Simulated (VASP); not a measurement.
# Yb (Im-3m) in VASP: a series of runs

Yb is run at these levels: PBE; tasks: single point, electric field gradients.

All numbers are computed with VASP 6.6.1; they aren't measurements. Logs are shortened: lines on timing, memory, paths and dates and some standing lists are left out, and cuts for length are marked.

**1. The cell of the first run**

Symmetry: Im-3m, No. 229, cubic system. Conventional cell: a = 4.105 Å, b = 4.105 Å, c = 4.105 Å, α = 90.00°, β = 90.00°, γ = 90.00°. Yb (site symmetry m-3m) has 14 Yb at 3.55 to 4.10 Å within 4.7 Å.

This isn't the form of Yb at room conditions, which is fcc.

**2. Single point, PBE**

POSCAR reads:

```
Yb
1.0
   -2.0523223936      2.0523223936      2.0523223936
    2.0523223936     -2.0523223936      2.0523223936
    2.0523223936      2.0523223936     -2.0523223936
Yb
1
Direct
    0.0000000000      0.0000000000      0.0000000000
```

INCAR.step1 reads:

```
SYSTEM = Yb
PREC = Accurate
ENCUT = 520
EDIFF = 1E-7
ISMEAR = -1
SIGMA = 0.05
LREAL = .FALSE.
LASPH = .TRUE.
NELM = 100
ALGO = Normal
ISIF = 2
LWAVE = .FALSE.
LCHARG = .TRUE.
LMAXMIX = 6
GGA = PE
NBANDS = 18
```

KPOINTS.step1 reads:

```
Automatic mesh
0
G
  15 15 15
  0 0 0
```

INCAR.step2 reads:

```
SYSTEM = Yb
PREC = Accurate
ENCUT = 520
EDIFF = 1E-7
ISMEAR = -5
SIGMA = 0.05
LREAL = .FALSE.
LASPH = .TRUE.
NELM = 100
ALGO = Normal
ISIF = 2
LWAVE = .FALSE.
LCHARG = .FALSE.
LMAXMIX = 6
GGA = PE
LORBIT = 11
NEDOS = 2001
ICHARG = 11
```

KPOINTS.step2 reads:

```
Automatic mesh
0
G
  23 23 23
  0 0 0
```

Potentials or basis: VASP PAW PBE potentials, release 64 (Yb).

Run with:

```bash
$ cat potpaw_PBE.64/Yb/POTCAR > POTCAR
$ cp INCAR.step1 INCAR
$ cp KPOINTS.step1 KPOINTS
$ mpirun -np 1 vasp_std > vasp.out
$ cp INCAR.step2 INCAR
$ cp KPOINTS.step2 KPOINTS
$ mpirun -np 1 vasp_std > vasp.out
```

OUTCAR:

```text
SYSTEM = Yb
   PREC = Accurate
   ENCUT = 520
   EDIFF = 1E-7
   ISMEAR = -5
   LREAL = .FALSE.
   LASPH = .TRUE.
   NELM = 100
   ISIF = 2
   GGA = PE
   LORBIT = 11
   ICHARG = 11

 ion  position               nearest neighbor table
   1  0.000  0.000  0.000-

  LATTYP: Found a body centered cubic cell.
 ALAT       =     4.1046447872

  Lattice vectors:

 A1 = (  -2.0523223936,   2.0523223936,   2.0523223936)
 A2 = (   2.0523223936,  -2.0523223936,   2.0523223936)
 A3 = (   2.0523223936,   2.0523223936,  -2.0523223936)

Analysis of symmetry for initial positions (statically):
=====================================================================
 Subroutine PRICEL returns:
 Original cell was already a primitive cell.

 Routine SETGRP: Setting up the symmetry group for a
 body centered cubic supercell.

 Subroutine GETGRP returns: Found 48 space group operations
 (whereof 48 operations were pure point group operations)
 out of a pool of 48 trial point group operations.

The static configuration has the point symmetry O_h .

Analysis of symmetry for dynamics (positions and initial velocities):
=====================================================================
 Subroutine PRICEL returns:
 Original cell was already a primitive cell.

 Routine SETGRP: Setting up the symmetry group for a
 body centered cubic supercell.

 Subroutine GETGRP returns: Found 48 space group operations
 (whereof 48 operations were pure point group operations)
 out of a pool of 48 trial point group operations.

The dynamic configuration has the point symmetry O_h .

 Subroutine INISYM returns: Found 48 space group operations
 (whereof 48 operations are pure point group operations),
 and found     1 'primitive' translations

----------------------------------------------------------------------------------------

                                     Primitive cell

  volume of cell :      34.5778

  direct lattice vectors                    reciprocal lattice vectors
    -2.052322394  2.052322394  2.052322394     0.000000000  0.243626441  0.243626441
     2.052322394 -2.052322394  2.052322394     0.243626441  0.000000000  0.243626441
     2.052322394  2.052322394 -2.052322394     0.243626441  0.243626441  0.000000000

  length of vectors
     3.554726659  3.554726659  3.554726659     0.344539817  0.344539817  0.344539817

  position of ions in fractional coordinates (direct lattice)
     0.000000000  0.000000000  0.000000000

  ion indices of the primitive-cell ions
   primitive index   ion index
                 1           1

----------------------------------------------------------------------------------------

 KPOINTS: Automatic mesh

Automatic generation of k-mesh.
 Grid dimensions read from file:
 generate k-points for:   23   23   23

 Generating k-lattice:

  Cartesian coordinates                     Fractional coordinates (reciprocal lattice)
     0.000000000  0.010592454  0.010592454     0.043478261  0.000000000  0.000000000
     0.010592454  0.000000000  0.010592454     0.000000000  0.043478261  0.000000000
     0.010592454  0.010592454  0.000000000     0.000000000  0.000000000  0.043478261

  Length of vectors
     0.014979992  0.014979992  0.014979992

  Shift w.r.t. Gamma in fractional coordinates (k-lattice)
     0.000000000  0.000000000  0.000000000

 TETIRR: Found  14515 inequivalent tetrahedra from    73002

 Subroutine IBZKPT returns following result:
 ===========================================

 Found    364 irreducible k-points:

 Following reciprocal coordinates:
            Coordinates               Weight
  0.000000  0.000000  0.000000      1.000000
  0.043478  0.000000  0.000000     12.000000
  0.086957  0.000000  0.000000     12.000000
  0.130435  0.000000  0.000000     12.000000
  0.173913  0.000000  0.000000     12.000000
  0.217391  0.000000  0.000000     12.000000
[... 16 lines left out ...]
  0.478261  0.043478  0.000000     24.000000
  0.086957  0.086957  0.000000     24.000000
 [... further k-points ...]
   k-points           NKPTS =    364   k-points in BZ     NKDIM =    364   number of bands    NBANDS=     16
   number of dos      NEDOS =   2001   number of ions     NIONS =      1
   total plane-waves  NPLWV =  21952
   dimension x,y,z NGX =    28 NGY =   28 NGZ =   28
   dimension x,y,z NGXF=    56 NGYF=   56 NGZF=   56
   ions per type =               1
   NGX,Y,Z   is equivalent  to a cutoff of  13.09, 13.09, 13.09 a.u.
   NGXF,Y,Z  is equivalent  to a cutoff of  26.19, 26.19, 26.19 a.u.
 SYSTEM =  Yb
   PREC   = accura    normal or accurate (medium, high low for compatibility)
   ISTART =      0    job   : 0-new  1-cont  2-samecut
   ICHARG =     11    charge: 1-file 2-atom 10-const
   ISPIN  =      1    spin polarized calculation?
   LNONCOLLINEAR =      F non collinear calculations
   LSORBIT =      F    spin-orbit coupling
   LASPH  =      T    aspherical Exc in radial PAW
   ENCUT  =  520.0 eV  38.22 Ry    6.18 a.u.   6.61  6.61  6.61*2*pi/ulx,y,z
   NELM   =    100;   NELMIN=  2; NELMDL=  0     # of ELM steps
   EDIFF  = 0.1E-06   stopping-criterion for ELM
   LREAL  =      F    real-space projection
   EDIFFG = 0.1E-05   stopping-criterion for IOM
   NSW    =      0    number of steps for IOM
   IBRION =     -1    ionic relax: 0-MD 1-quasi-New 2-CG
   NFREE  =      0    steps in history (QN), initial steepest desc. (CG)
   ISIF   =      2    stress and relaxation
   ISYM   =      2    0-nonsym 1-usesym 2-fastsym
   POTIM  = 0.5000    time-step for ionic-motion
   TEBEG  =    0.0;   TEEND  =   0.0 temperature during run
   PSTRESS=    0.0 pullay stress
   NELECT =      24.0000    total number of electrons
   NUPDOWN=      -1.0000    fix difference up-down
   EMIN   =  10.00;   EMAX   =-10.00  energy-range for DOS
   EFERMI =   0.00;   METHOD = LEGACY
   ISMEAR =    -5;   SIGMA  =   0.05  broadening in eV -4-tet -1-fermi 0-gaus
   EFERMI_NEDOS =   21; number of points for ismear=-14 and -15
   IALGO  =     38    algorithm
   IMIX   =      4    mixing-type and parameters
     AMIX     =   0.40;   BMIX     =  1.00
     AMIX_MAG =   1.60;   BMIX_MAG =  1.00
  volume/ion in A,a.u.               =      34.58       233.34
  Fermi-wavevector in a.u.,A,eV,Ry     =   1.449483  2.739125 28.585837  2.101000
  Thomas-Fermi vector in A             =   2.567204
   LORBIT       =     11    0 simple, 1 ext, 2 COOP (PROOUT), +10 PAW based schemes
   GGA     = PE    functional components
   LHFCALC =     F    Hartree Fock is set to
   AEXX    =    0.0000 exact exchange contribution
   IVDW    =     0    specifies the selected vdW correction
   LEPSILON=     F    determine dielectric tensor
   LRPA    =     F    only Hartree local field effects (RPA)
 non-spin polarized calculation
 Fermi weights with tetrahedron method with Bloechl corrections
  energy-cutoff  :      520.00
  volume of cell :       34.58
 maximum number of plane-waves:       959

 number of electron      23.9999998 magnetization

 Free energy of the ion-electron system (eV)
  ---------------------------------------------------
  ext. energy  EPLUGINS =         0.00000000
  ---------------------------------------------------
  free energy    TOTEN  =        -3.57883567 eV

  energy without entropy =       -3.57883567  energy(sigma->0) =       -3.57883567

 E-fermi :   1.6367     XC(G=0):  -9.6122

 val. band max:        1.6747902782   @ k =  -0.4348  -0.4348   0.2174
 cond. band min:       1.6388323168   @ k =  -0.4348  -0.4348   0.2609
 fundamental gap:     -0.0359579613
 Fermi energy:         1.6366826317

 k-point     1 :       0.0000    0.0000    0.0000
  band No.  band energies     occupation
      1     -50.0109      2.00000
      2     -22.1667      2.00000
      3     -22.1667      2.00000
      4     -22.1667      2.00000
      5      -3.5348      2.00000
      6       1.2358      2.00000
[... 8 lines left out ...]
     15       4.6456      0.00000
     16       6.6074      0.00000

 k-point     2 :       0.0435    0.0000    0.0000
  band No.  band energies     occupation
      1     -50.0105      2.00000
      2     -22.1743      2.00000
      3     -22.1691      2.00000
      4     -22.1667      2.00000
      5      -3.4861      2.00000
      6       1.2360      2.00000
[... 8 lines left out ...]
     15       4.6963      0.00000
     16       6.5788      0.00000

 k-point     3 :       0.0870    0.0000    0.0000
  band No.  band energies     occupation
      1     -50.0093      2.00000
      2     -22.1963      2.00000
      3     -22.1761      2.00000
      4     -22.1667      2.00000
      5      -3.3416      2.00000
      6       1.2365      2.00000
[... 8 lines left out ...]
     15       4.8473      0.00000
     16       6.3783      0.00000

 k-point     4 :       0.1304    0.0000    0.0000
  band No.  band energies     occupation
      1     -50.0075      2.00000
      2     -22.2310      2.00000
      3     -22.1873      2.00000
      4     -22.1668      2.00000
      5      -3.1062      2.00000
      6       1.2374      2.00000
[... 8 lines left out ...]
     15       5.0950      0.00000
     16       6.2226      0.00000
[... 324 lines left out ...]
 k-point    22 :       0.4348    0.0435    0.0000
  band No.  band energies     occupation
      1     -49.9895      2.00000
      2     -22.5460      2.00000
      3     -22.2942      2.00000
      4     -22.1706      2.00000
      5      -0.0842      2.00000
      6       1.2398      2.00000
[... 8 lines left out ...]
     15       6.3443      0.00000
     16       7.3421      0.00000

 k-point    23 :       0.4783    0.0435    0.0000
  band No.  band energies     occupation
      1     -49.9891      2.00000
      2     -22.5527      2.00000
      3     -22.2967      2.00000
      4     -22.1706      2.00000
      5       0.0116      2.00000
      6       1.2395      2.00000
[... 8 lines left out ...]
     15       6.3106      0.00000
     16       7.3857      0.00000

 k-point    24 :       0.0870    0.0870    0.0000
  band No.  band energies     occupation
      1     -50.0064      2.00000
      2     -22.2508      2.00000
      3     -22.1864      2.00000
      4     -22.1739      2.00000
      5      -2.9675      2.00000
      6       1.2360      2.00000
[... 8 lines left out ...]
     15       5.2540      0.00000
     16       6.0832      0.00000

 [... further k-points ...]

------------------------ aborting loop because EDIFF is reached ----------------------------------------

  FORCE on cell =-STRESS in cart. coord.  units (eV):
  Direction    XX          YY          ZZ          XY          YZ          ZX
  --------------------------------------------------------------------------------------
  -------------------------------------------------------------------------------------
  Total       -3.3366738     -3.3366738     -3.3366738     -0.0000000     -0.0000000     -0.0000000
  in kB     -154.6064449   -154.6064449   -154.6064449     -0.0000000     -0.0000000     -0.0000000
  external PRESSURE =    -154.6064449 kB  Pullay stress =       0.0000000 kB

 VOLUME and BASIS-vectors are now :
 -----------------------------------------------------------------------------
  energy-cutoff  :      520.00
  volume of cell :       34.58
      direct lattice vectors                 reciprocal lattice vectors
    -2.052322394  2.052322394  2.052322394     0.000000000  0.243626441  0.243626441
     2.052322394 -2.052322394  2.052322394     0.243626441  0.000000000  0.243626441
     2.052322394  2.052322394 -2.052322394     0.243626441  0.243626441  0.000000000

 POSITION                                       TOTAL-FORCE (eV/Angst)
 -----------------------------------------------------------------------------------
      0.00000      0.00000      0.00000         0.000000      0.000000      0.000000
 -----------------------------------------------------------------------------------
    total drift:                                0.000000     -0.000000     -0.000000

  FREE ENERGIE OF THE ION-ELECTRON SYSTEM (eV)
  ---------------------------------------------------
  free  energy   TOTEN  =        -3.5788356748 eV

  energy  without entropy=       -3.5788356748  energy(sigma->0) =       -3.57883567

 total charge

# of ion       s       p       d       f       tot
--------------------------------------------------
    1        2.225   5.985   0.291  13.614  22.116
```

Run time: 4.5 min. Hardware: 1 thread of Intel Xeon Platinum 8488C (Sapphire Rapids), shared host; peak memory 0.37 GiB.

Results:

| Property | Result |
| --- | --- |
| Valence electrons inside the program's atomic spheres | Yb 22.12 |

Caveat: spin-orbit coupling is left out, which moves the levels of the heavy elements; tetrahedron occupations give inexact forces and stress in metals. Spin polarisation is off, so any magnetic state and its effect on volume and gap are missing.

(Part 1 of 2 ends here.)
